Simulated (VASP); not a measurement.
Here is a VASP 6.6.1 calculation.

INCAR

```
PREC     = Accurate       # precision mode
ENCUT    = 600            # plane-wave cutoff, eV
EDIFF    = 1E-6           # SCF threshold, eV
ISMEAR   = 0              # smearing method
SIGMA    = 0.1            # smearing width, eV
LREAL    = F              # projectors in reciprocal space
LASPH    = T              # aspherical terms in the spheres
NELM     = 120            # most SCF steps
ALGO     = Normal         # electronic algorithm
ISIF     = 2              # what is computed and relaxed
LWAVE    = F              # write WAVECAR
LCHARG   = F              # write CHGCAR
GGA      = PE             # functional
NBANDS   = 12             # bands
GGA_COMPAT= F
```

File KPOINTS:

```
Automatic mesh
0
Gamma
  8 8 8
```

Contents of POSCAR:

```
Cu
1.0
    0.0000000000      1.7909550000      1.7909550000
    1.7909550000      0.0000000000      1.7909550000
    1.7909550000      1.7909550000      0.0000000000
Cu
1
Direct
    0.0000000000      0.0000000000      0.0000000000
```

Potentials or basis: VASP PAW PBE potentials, release 64 (Cu).

Run with:

```sh
$ cat potpaw_PBE.64/Cu/POTCAR > POTCAR
$ mpirun -np 1 vasp_std > vasp.out
```

Problem. What does it give for the pressure?

Solution. 7.7 GPa.

Problem. What does it give for the band gap on the k mesh?

Solution. Zero (an odd number of electrons rules out a gap without spin polarisation).

Caveat: the k points lie up to 0.38 Å⁻¹ apart, too coarse for converged energies and pressures of a metal.

Time and hardware: the PBE single point behind this took 5.1 s of wall time on one MPI rank of Intel Xeon 8481C. The host was shared with other jobs.
